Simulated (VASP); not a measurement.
# Al2W3 (P-6m2) in VASP: relaxation of cell and atoms with PBE

Aim: the relaxation of cell and atoms of Al2W3 with PBE.

Everything below comes from runs of VASP 6.6.1. Logs are shortened: lines on timing, memory, paths and dates and some standing lists are left out, and cuts for length are marked.

**1. The cell of the first run**

It takes space group P-6m2 (No. 187, hexagonal). Conventional cell: a = 4.193 Å, b = 4.193 Å, c = 5.148 Å, α = 90.00°, β = 90.00°, γ = 120.00°. Al (site symmetry -6m2) has 8 W at 2.57 to 2.73 Å and 6 Al at 3.53 Å within 3.6 Å. Within 3.2 Å of Al (site symmetry -6m2) lie 9 W at 2.42 to 2.75 Å. Within 3.3 Å of W (site symmetry 3m) lie 5 W at 2.53 to 2.75 Å and 6 Al at 2.73 to 2.75 Å. W (site symmetry -6m2) has 5 Al at 2.42 to 2.57 Å and 6 W at 2.75 Å within 3.2 Å.

The cell was generated, and may not be a known phase.

**2. Relaxation of cell and atoms, PBE**

INCAR

```
SYSTEM = Al2W3
  PREC = Accurate
  ENCUT = 500
  EDIFF = 1E-7
  ISMEAR = 0
  SIGMA = 0.2
  LREAL = .FALSE.
  LASPH = .TRUE.
  NELM = 120
  ALGO = Normal
  ISIF = 3
  LWAVE = .FALSE.
  LCHARG = .FALSE.
  GGA = PE
  IBRION = 2
  NSW = 36
  EDIFFG = -0.08
  GGA_COMPAT = .FALSE.
  NELMIN = 4
```

KPOINTS

```
regular mesh
0
G
  5 5 3
  0 0 0
```

POSCAR

```
Al2W3
1.0
    4.1926352300      0.0000000000      0.0000000000
   -2.0963176200      3.6309286200      0.0000000000
    0.0000000000      0.0000000000      5.1484041400
Al W
2 3
Direct
    0.6666666700      0.3333333300      0.5000000000
    0.3333333300      0.6666666700      0.0000000000
    0.0000000000      0.0000000000      0.7454000100
    0.0000000000      0.0000000000      0.2545999900
    0.6666666700      0.3333333300      0.0000000000
```

Potentials or basis: VASP PAW PBE potentials, release 64 (Al, W_sv).

On the command line:

```console
$ cat potpaw_PBE.64/Al/POTCAR potpaw_PBE.64/W_sv/POTCAR > POTCAR
$ mpirun -np 1 vasp_std > vasp.out
```

OUTCAR:

```text
SYSTEM = Al2W3
   PREC = Accurate
   ENCUT = 500
   EDIFF = 1E-7
   ISMEAR = 0
   LREAL = .FALSE.
   LASPH = .TRUE.
   NELM = 120
   ISIF = 3
   GGA = PE
   IBRION = 2
   NSW = 36
   EDIFFG = -0.08
   NELMIN = 4

 ion  position               nearest neighbor table
   1  0.667  0.333  0.500-   5 2.57   5 2.57   3 2.73   4 2.73   3 2.73   4 2.73   3 2.73   4 2.73

   2  0.333  0.667  0.000-   5 2.42   5 2.42   5 2.42   3 2.75   4 2.75   4 2.75   3 2.75   4 2.75
                             3 2.75
   3  0.000  0.000  0.745-   4 2.53   4 2.62   1 2.73   1 2.73   1 2.73   5 2.75   2 2.75   5 2.75
                             2 2.75   5 2.75   2 2.75
   4  0.000  0.000  0.255-   3 2.53   3 2.62   1 2.73   1 2.73   1 2.73   2 2.75   5 2.75   5 2.75
                             2 2.75   5 2.75   2 2.75
   5  0.667  0.333  0.000-   2 2.42   2 2.42   2 2.42   1 2.57   1 2.57   3 2.75   4 2.75   3 2.75
                             4 2.75   3 2.75   4 2.75

  LATTYP: Found a hexagonal cell.
 ALAT       =     4.1926352300
 C/A-ratio  =     1.2279637645

  Lattice vectors:

 A1 = (   4.1926352300,   0.0000000000,   0.0000000000)
 A2 = (  -2.0963176200,   3.6309286200,   0.0000000000)
 A3 = (   0.0000000000,   0.0000000000,   5.1484041400)

Analysis of symmetry for initial positions (statically):
=====================================================================
 Subroutine PRICEL returns:
 Original cell was already a primitive cell.

 Routine SETGRP: Setting up the symmetry group for a
 hexagonal supercell.

 Subroutine GETGRP returns: Found 12 space group operations
 (whereof 12 operations were pure point group operations)
 out of a pool of 24 trial point group operations.

The static configuration has the point symmetry D_3h.

Analysis of symmetry for dynamics (positions and initial velocities):
=====================================================================
 Subroutine PRICEL returns:
 Original cell was already a primitive cell.

 Routine SETGRP: Setting up the symmetry group for a
 hexagonal supercell.

 Subroutine GETGRP returns: Found 12 space group operations
 (whereof 12 operations were pure point group operations)
 out of a pool of 24 trial point group operations.

The dynamic configuration has the point symmetry D_3h.

 Subroutine INISYM returns: Found 12 space group operations
 (whereof 12 operations are pure point group operations),
 and found     1 'primitive' translations

----------------------------------------------------------------------------------------

                                     Primitive cell

[... 73 lines left out ...]
   ISTART =      0    job   : 0-new  1-cont  2-samecut
   ICHARG =      2    charge: 1-file 2-atom 10-const
   ISPIN  =      1    spin polarized calculation?
   LNONCOLLINEAR =      F non collinear calculations
   LSORBIT =      F    spin-orbit coupling
   LASPH  =      T    aspherical Exc in radial PAW
   ENCUT  =  500.0 eV  36.75 Ry    6.06 a.u.   7.64  7.64  9.39*2*pi/ulx,y,z
   NELM   =    120;   NELMIN=  4; NELMDL= -5     # of ELM steps
   EDIFF  = 0.1E-06   stopping-criterion for ELM
   LREAL  =      F    real-space projection
   EDIFFG = -.8E-01   stopping-criterion for IOM
   NSW    =     36    number of steps for IOM
   IBRION =      2    ionic relax: 0-MD 1-quasi-New 2-CG
   NFREE  =      1    steps in history (QN), initial steepest desc. (CG)
   ISIF   =      3    stress and relaxation
   ISYM   =      2    0-nonsym 1-usesym 2-fastsym
   POTIM  = 0.5000    time-step for ionic-motion
   TEBEG  =    0.0;   TEEND  =   0.0 temperature during run
   PSTRESS=    0.0 pullay stress
   NELECT =      48.0000    total number of electrons
   NUPDOWN=      -1.0000    fix difference up-down
   EMIN   =  10.00;   EMAX   =-10.00  energy-range for DOS
   EFERMI =   0.00;   METHOD = LEGACY
   ISMEAR =     0;   SIGMA  =   0.20  broadening in eV -4-tet -1-fermi 0-gaus
   EFERMI_NEDOS =   21; number of points for ismear=-14 and -15
   IALGO  =     38    algorithm
   IMIX   =      4    mixing-type and parameters
     AMIX     =   0.40;   BMIX     =  1.00
     AMIX_MAG =   1.60;   BMIX_MAG =  1.00
  volume/ion in A,a.u.               =      15.67       105.78
  Fermi-wavevector in a.u.,A,eV,Ry     =   1.390260  2.627211 26.297661  1.932824
  Thomas-Fermi vector in A             =   2.514212
   LORBIT       =      0    0 simple, 1 ext, 2 COOP (PROOUT), +10 PAW based schemes
   GGA     = PE    functional components
   LHFCALC =     F    Hartree Fock is set to
   AEXX    =    0.0000 exact exchange contribution
   IVDW    =     0    specifies the selected vdW correction
   LEPSILON=     F    determine dielectric tensor
   LRPA    =     F    only Hartree local field effects (RPA)
 conjugate gradient relaxation of ions
 non-spin polarized calculation
 Gauss-broadening in eV      SIGMA  =   0.20
  energy-cutoff  :      500.00
  volume of cell :       78.37
 maximum number of plane-waves:      2005
 NGX is ok and might be reduce to    32

--------------------------------------- Ionic step        1  -------------------------------------------

 number of electron      47.9999999 magnetization

 Free energy of the ion-electron system (eV)
  ---------------------------------------------------
  ext. energy  EPLUGINS =         0.00000000
  ---------------------------------------------------
  free energy    TOTEN  =       -44.00286926 eV

  energy without entropy =      -43.95875084  energy(sigma->0) =      -43.98081005

------------------------ aborting loop because EDIFF is reached ----------------------------------------

  FORCE on cell =-STRESS in cart. coord.  units (eV):
  Direction    XX          YY          ZZ          XY          YZ          ZX
  --------------------------------------------------------------------------------------
  -------------------------------------------------------------------------------------
  Total       15.5929618     15.5929618      7.8894346     -0.0000000      0.0000000      0.0000000
  in kB      318.7585010    318.7585014    161.2794534     -0.0000004      0.0000000      0.0000000
  external PRESSURE =     266.2654853 kB  Pullay stress =       0.0000000 kB
[... 260 lines left out ...]
--------------------------------------- Ionic step        8  -------------------------------------------

 number of electron      47.9999999 magnetization

 Free energy of the ion-electron system (eV)
  ---------------------------------------------------
  ext. energy  EPLUGINS =         0.00000000
  ---------------------------------------------------
  free energy    TOTEN  =       -44.89106245 eV

  energy without entropy =      -44.85604617  energy(sigma->0) =      -44.87355431

 E-fermi :   8.0637     XC(G=0): -11.6035

 val. band max:        7.8380221844   @ k =   0.0000   0.0000   0.0000
 cond. band min:       8.1679127981   @ k =   0.4000   0.2000   0.0000
 fundamental gap:      0.3298906137
 Fermi energy:         8.0636709604

 k-point     1 :       0.0000    0.0000    0.0000
  band No.  band energies     occupation
      1     -65.5708      2.00000
      2     -65.4450      2.00000
      3     -65.1250      2.00000
      4     -30.4476      2.00000
      5     -29.9042      2.00000
      6     -29.9042      2.00000
[... 331 lines left out ...]
  FREE ENERGIE OF THE ION-ELECTRON SYSTEM (eV)
  ---------------------------------------------------
  free  energy   TOTEN  =       -44.8910624488 eV

  energy  without entropy=      -44.8560461664  energy(sigma->0) =      -44.87355431

 reached required accuracy - stopping structural energy minimisation
```

OSZICAR:

```text
N       E                     dE             d eps       ncg     rms          rms(c)
DAV:   1     0.536654661141E+03    0.53665E+03   -0.27806E+04   568   0.180E+03
DAV:   2    -0.187573285824E+02   -0.55541E+03   -0.54463E+03   604   0.543E+02
DAV:   3    -0.454501654301E+02   -0.26693E+02   -0.25294E+02   700   0.107E+02
[... 89 lines left out ...]
DAV:   5    -0.448910809597E+02    0.84543E-04   -0.48471E-04   708   0.198E-01    0.631E-02
DAV:   6    -0.448910631168E+02    0.17843E-04   -0.13323E-04   616   0.101E-01    0.393E-02
DAV:   7    -0.448910627581E+02    0.35863E-06   -0.20374E-05   748   0.281E-02    0.718E-03
DAV:   8    -0.448910623542E+02    0.40395E-06   -0.24747E-06   524   0.105E-02    0.136E-03
DAV:   9    -0.448910624488E+02   -0.94601E-07   -0.17206E-07   420   0.327E-03
   8 F= -.44891062E+02 E0= -.44873554E+02  d E =-.120481E-02
```

CONTCAR:

```text
Al2W3
   1.00000000000000
     4.4544065773561892   -0.0000000003698916   -0.0000000000000000
    -2.2272032943106113    3.8576292573629307    0.0000000000000000
     0.0000000000000000    0.0000000000000000    5.1514348322649761
  Al              W
     2     3
Direct
     0.6666666699999979    0.3333333300000021    0.5000000000000000
     0.3333333300000021    0.6666666699999979    0.0000000000000000
     0.0000000000000000    0.0000000000000000    0.7486107436494083
     0.0000000000000000    0.0000000000000000    0.2513892563505918
     0.6666666699999979    0.3333333300000021    1.0000000000000000

  0.00000000E+00  0.00000000E+00  0.00000000E+00
  0.00000000E+00  0.00000000E+00  0.00000000E+00
  0.00000000E+00  0.00000000E+00  0.00000000E+00
  0.00000000E+00  0.00000000E+00  0.00000000E+00
  0.00000000E+00  0.00000000E+00  0.00000000E+00
```

It took 2.8 min on 1 thread of Intel Xeon 8481C, shared host; peak memory 0.21 GiB.

Results:

| Quantity | Value |
| --- | --- |
| Free energy | -44.8911 eV |
| Relaxed volume | 17.70 Å³/atom |
| Relaxed cell | a = 4.454 Å, b = 4.454 Å, c = 5.151 Å, α = 90.00°, β = 90.00°, γ = 120.00° |
| Space group after relaxing (to 0.1 Å) | P-6m2 (No. 187) |
| Energy gained by relaxing | 177.6 meV/atom |
| Ionic steps | 8 |
| Pressure after relaxing | -0.5 GPa |
| Largest force after relaxing | 0.037 eV/Å |

Forces in eV/Å, atoms in the order of the input:
```
Al   0.000  0.000  0.000
Al   0.000  0.000  0.000
W    0.000  0.000 -0.037
W    0.000  0.000  0.037
W    0.000  0.000  0.000
```

Stress tensor (GPa, compression positive):
```
-0.51  0.00  0.00
 0.00 -0.51  0.00
 0.00  0.00 -0.40
```

Step by step:
| step | energy change (eV) | largest force (eV/Å) | pressure (GPa) | volume (Å³) |
| --- | --- | --- | --- | --- |
| 1 | 0.0000 | 0.1225 | 26.63 | 78.37 |
| 2 | 1.4553 | 0.4739 | -26.00 | 111.63 |
| 3 | -0.8171 | 0.3289 | -2.68 | 89.35 |
| 4 | -0.8212 | 0.3120 | -1.37 | 88.67 |
| 5 | -0.8212 | 0.3066 | -0.94 | 88.46 |
| 6 | -0.8839 | 0.1622 | 0.78 | 87.95 |
| 7 | -0.8870 | 0.1986 | 0.42 | 88.05 |
| 8 | -0.8882 | 0.0367 | -0.48 | 88.52 |

Final structure:
```
Al W
1.0
     4.45441    0.00000    0.00000
    -2.22720    3.85763    0.00000
     0.00000    0.00000    5.15143
Al W
2 3
Direct
  0.66667 0.33333 0.50000
  0.33333 0.66667 0.00000
  0.00000 0.00000 0.74861
  0.00000 0.00000 0.25139
  0.66667 0.33333 0.00000
```

Caveat: the k points lie up to 0.41 Å⁻¹ apart in the final cell; spin-orbit coupling is left out, which moves the levels of the heavy elements; the relaxation stopped at a loose force limit of 0.08 eV/Å, so its end isn't a converged minimum.
